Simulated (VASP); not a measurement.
## MgSe: single point with PBE

MgSe:

```xyz
4
Lattice="4.2215 0.0000 0.0000 -2.1107 3.6559 0.0000 0.0000 0.0000 6.9531" Properties=species:S:1:pos:R:3 pbc="T T T"
Mg    2.1107    1.2186    3.4648
Mg    0.0000    2.4373    6.9413
Se    2.1107    1.2186    6.0957
Se    0.0000    2.4373    2.6191
```

This cell differs from its parent crystal: zz strain of +2 %.

```json
{
 "Program": "VASP 6.6.1",
 "Task": "single point",
 "Functional": "PBE",
 "Potentials or basis": "VASP PAW PBE potentials, release 64 (Mg, Se)",
 "Cutoff": "600 eV",
 "k mesh": "7 × 7 × 4",
 "Occupations": "fermi-dirac, width 0.01 eV",
 "Spin": "no spin polarisation",
 "Dipole correction": "no",
 "Further INCAR settings": "ALGO = Normal; EDIFF = 1e-06; NBANDS = 16"
}
```

| Item | Value |
| --- | --- |
| Pressure | 0.2 GPa |
| Largest force | 0.109 eV/Å |
| Band gap on the k mesh | 2.60 eV, direct |

Forces on the atoms (eV/Å):
```
Mg   0.000  0.000  0.109
Mg   0.000  0.000  0.109
Se   0.000  0.000 -0.109
Se   0.000  0.000 -0.109
```

Stress tensor (GPa, compression positive):
```
 0.69  0.00  0.00
 0.00  0.69  0.00
 0.00  0.00 -0.85
```

Levels at points of the mesh, in eV from the valence-band top:
```csv
k point,band 5,band 6,band 7,band 8,band 9,band 10,band 11,band 12
"(0.00, 0.00, 0.00)",-0.40,0.00,0.00,0.00,2.60,3.99,6.87,6.87
"(0.00, 0.00, 0.50)",-0.21,-0.21,-0.21,-0.21,4.16,4.16,6.87,6.87
```

It took 84 s on 1 thread of Intel Xeon 8259CL, on a shared host, peak memory 0.26 GiB.

Caveat: the cell differs from its parent crystal (zz strain of +2 %).
